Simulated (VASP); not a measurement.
# MnO (P6_3mc) in VASP: electric field gradients with PBEsol

Aim: the electric field gradients of MnO with PBEsol.

Everything below comes from runs of VASP 6.6.1. Logs are shortened: lines on timing, memory, paths and dates and some standing lists are left out, and cuts for length are marked.

### Step 1. The cell of the first run

Symmetry: P6_3mc, No. 186, hexagonal system. Conventional cell: a = 3.372 Å, b = 3.372 Å, c = 5.386 Å, α = 90.00°, β = 90.00°, γ = 120.00°. Within 2.6 Å of Mn (site symmetry 3m) lie 4 O at 1.96 to 2.08 Å. Within 2.6 Å of O (site symmetry 3m) lie 4 Mn at 1.96 to 2.08 Å.

### Step 2. Electric field gradients, PBEsol, collinear spin, ferromagnetic start

INCAR

```
SYSTEM = MnO
PREC = Accurate
ENCUT = 520
EDIFF = 1E-8
ISMEAR = -1
SIGMA = 0.05
LREAL = .False.
LASPH = .True.
NELM = 150
ALGO = Normal
ISIF = 2
LWAVE = .False.
LCHARG = .False.
ISPIN = 2
MAGMOM = 4 4 0 0
LORBIT = 11
LMAXMIX = 4
GGA = PS
LEFG = .True.
NBANDS = 31
```

KPOINTS

```
Automatic mesh
0
Gamma
  14 14 8
  0 0 0
```

POSCAR

```
MnO
1.0
    3.3717009293      0.0000000000      0.0000000000
   -1.6858504646      2.9199786587      0.0000000000
    0.0000000000      0.0000000000      5.3855000000
Mn O
2 2
Direct
    0.3333333333      0.6666666667      0.0109600000
    0.6666666667      0.3333333333      0.5109600000
    0.3333333333      0.6666666667      0.3754700000
    0.6666666667      0.3333333333      0.8754700000
```

Potentials or basis: VASP PAW PBE potentials, release 64 (Mn_pv, O).

Command:

```bash
> cat potpaw_PBE.64/Mn_pv/POTCAR potpaw_PBE.64/O/POTCAR > POTCAR
> mpirun -np 1 vasp_std > vasp.out
```

OUTCAR:

```text
SYSTEM = MnO
   PREC = Accurate
   ENCUT = 520
   EDIFF = 1E-8
   ISMEAR = -1
   LREAL = .False.
   LASPH = .True.
   NELM = 150
   ISIF = 2
   ISPIN = 2
   LORBIT = 11
   GGA = PS

 ion  position               nearest neighbor table
   1  0.333  0.667  0.011-   3 1.96   4 2.08   4 2.08   4 2.08
   2  0.667  0.333  0.511-   4 1.96   3 2.08   3 2.08   3 2.08
   3  0.333  0.667  0.375-   1 1.96   2 2.08   2 2.08   2 2.08
   4  0.667  0.333  0.875-   2 1.96   1 2.08   1 2.08   1 2.08

  LATTYP: Found a hexagonal cell.
 ALAT       =     3.3717009293
 C/A-ratio  =     1.5972650342

  Lattice vectors:

 A1 = (   3.3717009293,   0.0000000000,   0.0000000000)
 A2 = (  -1.6858504646,   2.9199786587,   0.0000000000)
 A3 = (   0.0000000000,   0.0000000000,   5.3855000000)

Analysis of symmetry for initial positions (statically):
=====================================================================
 Subroutine PRICEL returns:
 Original cell was already a primitive cell.

 Routine SETGRP: Setting up the symmetry group for a
 hexagonal supercell.

 Subroutine GETGRP returns: Found 12 space group operations
 (whereof  6 operations were pure point group operations)
 out of a pool of 24 trial point group operations.

The static configuration has the point symmetry C_3v.
 The point group associated with its full space group is C_6v.

Analysis of symmetry for dynamics (positions and initial velocities):
=====================================================================
 Subroutine PRICEL returns:
 Original cell was already a primitive cell.

 Routine SETGRP: Setting up the symmetry group for a
 hexagonal supercell.

 Subroutine GETGRP returns: Found 12 space group operations
 (whereof  6 operations were pure point group operations)
 out of a pool of 24 trial point group operations.

The dynamic configuration has the point symmetry C_3v.
 The point group associated with its full space group is C_6v.

Analysis of structural, dynamic, and magnetic symmetry:
=====================================================================
 Subroutine PRICEL returns:
[... 1812 lines left out ...]

  FORCE on cell =-STRESS in cart. coord.  units (eV):
  Direction    XX          YY          ZZ          XY          YZ          ZX
  --------------------------------------------------------------------------------------
  -------------------------------------------------------------------------------------
  Total       -0.4248489     -0.4248489      2.0602321     -0.0000000     -0.0000000      0.0000000
  in kB      -12.8377924    -12.8377924     62.2546767     -0.0000000     -0.0000000      0.0000000
  external PRESSURE =      12.1930306 kB  Pullay stress =       0.0000000 kB

 VOLUME and BASIS-vectors are now :
 -----------------------------------------------------------------------------
  energy-cutoff  :      520.00
  volume of cell :       53.02
      direct lattice vectors                 reciprocal lattice vectors
     3.371700929  0.000000000  0.000000000     0.296586210  0.171234128  0.000000000
    -1.685850465  2.919978659  0.000000000     0.000000000  0.342468256  0.000000000
     0.000000000  0.000000000  5.385500000     0.000000000  0.000000000  0.185683781

 POSITION                                       TOTAL-FORCE (eV/Angst)
 -----------------------------------------------------------------------------------
     -0.00000      1.94665      0.05903        -0.000000      0.000000     -0.611769
      1.68585      0.97333      2.75178         0.000000     -0.000000     -0.611769
     -0.00000      1.94665      2.02209         0.000000     -0.000000      0.611769
      1.68585      0.97333      4.71484         0.000000     -0.000000      0.611769
 -----------------------------------------------------------------------------------
    total drift:                               -0.000000     -0.000000      0.001687

  FREE ENERGIE OF THE ION-ELECTRON SYSTEM (eV)
  ---------------------------------------------------
  free  energy   TOTEN  =       -34.2631116125 eV

  energy  without entropy=      -34.2595440916  energy(sigma->0) =      -34.26132785

 Electric field gradients (V/A^2)
---------------------------------------------------------------------
 ion       V_xx      V_yy      V_zz      V_xy      V_xz      V_yz
---------------------------------------------------------------------
   1      12.858    12.862   -25.721     0.003    -0.000     0.000
   2      12.858    12.862   -25.721     0.003     0.000    -0.000
   3      -0.485    -0.483     0.967     0.001     0.000    -0.000
   4      -0.485    -0.483     0.967     0.001    -0.000     0.000
---------------------------------------------------------------------

 Electric field gradients after diagonalization (V/A^2)
 (convention: |V_zz| > |V_xx| > |V_yy|)
----------------------------------------------------------------------
 ion       V_xx      V_yy      V_zz     asymmetry (V_yy - V_xx)/ V_zz
----------------------------------------------------------------------
   1      12.864    12.857   -25.721       0.000
   2      12.864    12.857   -25.721       0.000
   3      -0.485    -0.482     0.967       0.004
   4      -0.485    -0.482     0.967       0.004
----------------------------------------------------------------------

           NMR quadrupolar parameters

 Cq : quadrupolar parameter    Cq=e*Q*V_zz/h
 eta: asymmetry parameters     (V_yy - V_xx)/ V_zz
 Q  : nuclear electric quadrupole moment in mb (millibarn)
----------------------------------------------------------------------
 ion       Cq(MHz)       eta       Q (mb)
----------------------------------------------------------------------
   1      -0.062       0.000       1.000
   2      -0.062       0.000       1.000
   3       0.002       0.004       1.000
   4       0.002       0.004       1.000
----------------------------------------------------------------------

 total charge

# of ion       s       p       d       tot
------------------------------------------
    1        0.245   6.235   4.953  11.432
    2        0.245   6.235   4.953  11.432
    3        1.551   3.442   0.000   4.993
    4        1.551   3.442   0.000   4.993
--------------------------------------------------
tot          3.591  19.353   9.905  32.849

 magnetization (x)

# of ion       s       p       d       tot
------------------------------------------
    1        0.038   0.063   4.299   4.400
    2        0.038   0.063   4.299   4.400
    3        0.019   0.180   0.000   0.200
    4        0.019   0.180   0.000   0.200
--------------------------------------------------
tot          0.114   0.487   8.599   9.200
```

Wall time 11 min (1 thread of Intel Xeon Platinum 8259CL at 2.50GHz (Skylake/Cascade Lake), shared host); peak memory 0.39 GiB.

Results:

```
Free energy                                           : -34.2631 eV
Pressure                                              : 1.2 GPa
Largest force                                         : 0.612 eV/Å
Band gap on the k mesh                                : zero (filled and empty bands overlap)
Net moment                                            : 9.99 μB per cell
Site moments                                          : Mn +4.40; O +0.20 μB
Largest electric field gradient by atom               : Mn -25.7; O +1.0 V/Å²
Valence electrons inside the program's atomic spheres : Mn 11.43; O 4.99
```

Forces on the atoms (eV/Å):
```
Mn   0.000  0.000 -0.612
Mn   0.000  0.000 -0.612
O    0.000  0.000  0.612
O    0.000  0.000  0.612
```

Stress tensor (GPa, compression positive):
```
-1.28  0.00  0.00
 0.00 -1.28  0.00
 0.00  0.00  6.23
```

Electric field gradients, principal values (V/Å²):
```
atom   least  middle  greatest (by size)
1 Mn  12.857  12.864             -25.721
2 Mn  12.857  12.864             -25.721
 3 O  -0.482  -0.485               0.967
 4 O  -0.482  -0.485               0.967
```

Caveat: the stress differs along the axes, from -1 to 6 GPa; without QUAD_EFG the Cq values of the log hold for a quadrupole moment of 1 mb, not for the nuclei; the PAW data sets were made with another functional, which shifts forces and pressure a little; semilocal functionals often make such compounds metallic where correlation or magnetic order opens a gap, which also shifts bond lengths; the run started ferromagnetic, and an antiferromagnetic order may lie lower in energy.
